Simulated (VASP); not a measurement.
# Sc2BSb3 (P3m1) in VASP: further runs, part 2 of 2

VASP 6.6.1.

## (5) Single point, PBE (25.35 Å³/atom)

This run uses another cell than the first one, of 25.35 Å³/atom.

Input file INCAR:

```
PREC = Accurate
ENCUT = 520
EDIFF = 1E-6
ISMEAR = 0
SIGMA = 0.1
LREAL = False
LASPH = True
NELM = 60
ALGO = Normal
ISIF = 2
LWAVE = False
LCHARG = True
GGA = PE
LELF = True
LVHAR = True
NBANDS = 29
```

Input file KPOINTS:

```
regular mesh
0
Gamma
  12 12 4
```

Input file POSCAR:

```
Sc2BSb3
1.0
    4.1010616662      0.0000000000      0.0000000000
   -2.0505308331      3.5516235854      0.0000000000
    0.0000000000      0.0000000000     10.4417676432
Sc B Sb
2 1 3
Direct
    0.3333333333      0.6666666667      0.8333541277
    0.6666666667      0.3333333333      0.1754891518
    0.3333333333      0.6666666667      0.5716895001
    0.3333333333      0.6666666667      0.3519252400
    0.6666666667      0.3333333333      0.6434136512
    0.0000000000      0.0000000000      0.0041283294
```

Potentials or basis: VASP PAW PBE potentials, release 64 (Sc_sv, B, Sb).

On the command line:

```sh
> cat potpaw_PBE.64/Sc_sv/POTCAR potpaw_PBE.64/B/POTCAR potpaw_PBE.64/Sb/POTCAR > POTCAR
> mpirun -np 1 vasp_std > vasp.out
```

OUTCAR:

```text
PREC = Accurate
   ENCUT = 520
   EDIFF = 1E-6
   ISMEAR = 0
   LREAL = False
   LASPH = True
   NELM = 60
   ISIF = 2
   GGA = PE

 ion  position               nearest neighbor table
   1  0.333  0.667  0.833-   3 2.73   6 2.96   6 2.96   6 2.96   5 3.09   5 3.09   5 3.09
   2  0.667  0.333  0.175-   6 2.97   6 2.97   6 2.97   4 3.00   4 3.00   4 3.00
   3  0.333  0.667  0.572-   4 2.29   5 2.48   5 2.48   5 2.48   1 2.73
   4  0.333  0.667  0.352-   3 2.29   2 3.00   2 3.00   2 3.00
   5  0.667  0.333  0.643-   3 2.48   3 2.48   3 2.48   1 3.09   1 3.09   1 3.09
[... 977 lines left out ...]
  -------------------------------------------------------------------------------------
  Total       -4.5265543     -4.5265543     -4.4259532      0.0000000     -0.0000000      0.0000000
  in kB      -47.6849205    -47.6849205    -46.6251395      0.0000000     -0.0000000      0.0000000
  external PRESSURE =     -47.3316601 kB  Pullay stress =       0.0000000 kB

 VOLUME and BASIS-vectors are now :
 -----------------------------------------------------------------------------
  energy-cutoff  :      520.00
  volume of cell :      152.09
      direct lattice vectors                 reciprocal lattice vectors
     4.101061666  0.000000000  0.000000000     0.243839299  0.140780685  0.000000000
    -2.050530833  3.551623585  0.000000000     0.000000000  0.281561369  0.000000000
     0.000000000  0.000000000 10.441767643     0.000000000  0.000000000  0.095769225

 POSITION                                       TOTAL-FORCE (eV/Angst)
 -----------------------------------------------------------------------------------
     -0.00000      2.36775      8.70169        -0.000000     -0.000000     -0.010923
      2.05053      1.18387      1.83242        -0.000000     -0.000000     -0.000774
     -0.00000      2.36775      5.96945         0.000000     -0.000000      0.031890
     -0.00000      2.36775      3.67472         0.000000     -0.000000     -0.029824
      2.05053      1.18387      6.71838         0.000000     -0.000000     -0.000833
      0.00000      0.00000      0.04311         0.000000      0.000000      0.010464
 -----------------------------------------------------------------------------------
    total drift:                                0.000000      0.000000      0.000461

  FREE ENERGIE OF THE ION-ELECTRON SYSTEM (eV)
  ---------------------------------------------------
  free  energy   TOTEN  =       -33.1940909518 eV

  energy  without entropy=      -33.1769151665  energy(sigma->0) =      -33.18550306
```

OSZICAR:

```text
N       E                     dE             d eps       ncg     rms          rms(c)
DAV:   1     0.467660407921E+03    0.46766E+03   -0.16560E+04  4074   0.121E+03
DAV:   2     0.123968450883E+02   -0.45526E+03   -0.44768E+03  4738   0.447E+02
DAV:   3    -0.344016302595E+02   -0.46798E+02   -0.45298E+02  6704   0.143E+02
DAV:   4    -0.366475045242E+02   -0.22459E+01   -0.21588E+01  6684   0.275E+01
DAV:   5    -0.367088902906E+02   -0.61386E-01   -0.61231E-01  6524   0.440E+00    0.105E+01
DAV:   6    -0.333579396267E+02    0.33510E+01   -0.16417E+01  6636   0.275E+01    0.443E+00
DAV:   7    -0.332887017774E+02    0.69238E-01   -0.22761E+00  6732   0.100E+01    0.304E+00
DAV:   8    -0.332292224515E+02    0.59479E-01   -0.91459E-01  6404   0.514E+00    0.168E+00
DAV:   9    -0.331942423476E+02    0.34980E-01   -0.24621E-01  6388   0.281E+00    0.507E-01
DAV:  10    -0.331933840952E+02    0.85825E-03   -0.19674E-02  5780   0.919E-01    0.227E-01
DAV:  11    -0.331938320430E+02   -0.44795E-03   -0.34018E-03  6404   0.334E-01    0.112E-01
DAV:  12    -0.331939985995E+02   -0.16656E-03   -0.44641E-04  6156   0.145E-01    0.497E-02
DAV:  13    -0.331940890873E+02   -0.90488E-04   -0.16932E-04  5812   0.805E-02    0.126E-02
DAV:  14    -0.331940894589E+02   -0.37160E-06   -0.30937E-05  6164   0.399E-02    0.667E-03
DAV:  15    -0.331940907128E+02   -0.12540E-05   -0.51217E-06  4719   0.156E-02    0.217E-03
DAV:  16    -0.331940909518E+02   -0.23893E-06   -0.10779E-06  3701   0.838E-03
   1 F= -.33194091E+02 E0= -.33185503E+02  d E =-.171758E-01
```

stdout:

```text
POSCAR found type information on POSCAR ScB Sb
 POSCAR found :  3 types and       6 ions
 scaLAPACK will be used
 LDA part: xc-table for (Slater+PW92), standard interpolation
 POSCAR, INCAR and KPOINTS ok, starting setup
 FFT: planning ... GRIDC
 FFT: planning ... GRID_SOFT
 FFT: planning ... GRID
 WAVECAR not read
 entering main loop
```

It took 2.8 min on 1 thread of Intel Xeon 6975P-C (Granite Rapids), shared host; peak memory 0.45 GiB.

What came out:

```
Free energy            : -33.1941 eV
Pressure               : -4.7 GPa
Largest force          : 0.032 eV/Å
Band gap on the k mesh : zero (bands 20 and 21 overlap by 0.80 eV)
```

Forces on the atoms (eV/Å):
```
Sc   0.000  0.000 -0.011
Sc   0.000  0.000 -0.001
B    0.000  0.000  0.032
Sb   0.000  0.000 -0.030
Sb   0.000  0.000 -0.001
Sb   0.000  0.000  0.010
```

Levels at points of the mesh, in eV from the Fermi level:
| k point | band 16 | band 17 | band 18 | band 19 | band 20 | band 21 | band 22 | band 23 | band 24 | band 25 |
| --- | --- | --- | --- | --- | --- | --- | --- | --- | --- | --- |
| (0.00, 0.00, 0.00) | -0.93 | -0.93 | -0.75 | 0.18 | 0.56 | 0.56 | 0.74 | 1.18 | 1.18 | 1.51 |
| (0.50, 0.00, 0.00) | -2.85 | -2.29 | -1.35 | -1.26 | -0.58 | -0.20 | 0.63 | 1.47 | 1.83 | 1.95 |
| (0.00, 0.00, 0.50) | -1.75 | -0.69 | -0.69 | -0.47 | 0.11 | 0.11 | 1.05 | 1.05 | 1.42 | 1.55 |
| (0.50, 0.00, 0.50) | -2.88 | -2.37 | -1.67 | -1.31 | -0.29 | -0.03 | 0.44 | 1.58 | 1.70 | 1.88 |

Caveat: the cell stands under tension; spin-orbit coupling is left out, which moves the levels of the heavy elements.

## (6) The runs side by side

| cell | k mesh | cutoff (eV) | gap on the mesh (eV) | pressure (GPa) | largest force (eV/Å) |
| --- | --- | --- | --- | --- | --- |
| a = 3.951, b = 3.951, c = 10.292 Å, angles 90.0, 90.0, 120.0°, 6 atoms, atomic positions A | 6 × 6 × 2 | 500 | none | 0.1 | 0.18 |
| a = 3.806, b = 3.806, c = 10.360 Å, angles 90.0, 90.0, 120.0°, 6 atoms, atomic positions B | 12 × 12 × 4 | 520 | none | 4.7 | 0.05 |
| a = 3.917, b = 3.917, c = 10.404 Å, angles 90.0, 90.0, 120.0°, 6 atoms, atomic positions C | 12 × 12 × 4 | 520 | none | 0.1 | 0.04 |
| a = 4.101, b = 4.101, c = 10.442 Å, angles 90.0, 90.0, 120.0°, 6 atoms, atomic positions D | 12 × 12 × 4 | 520 | none | -4.7 | 0.03 |

Alike in all rows: task single point; level PBE; potentials or basis VASP PAW PBE potentials, release 64 (Sc_sv, B, Sb); no spin polarisation; smearing gaussian 0.1 eV.

Caveats: spin-orbit coupling is left out, which moves the levels of the heavy elements; the cell stands under pressure (at least some runs); the cell stands under tension (at least some runs).

Total energies depend on the potentials used, so only differences within one code and one set of settings carry meaning.
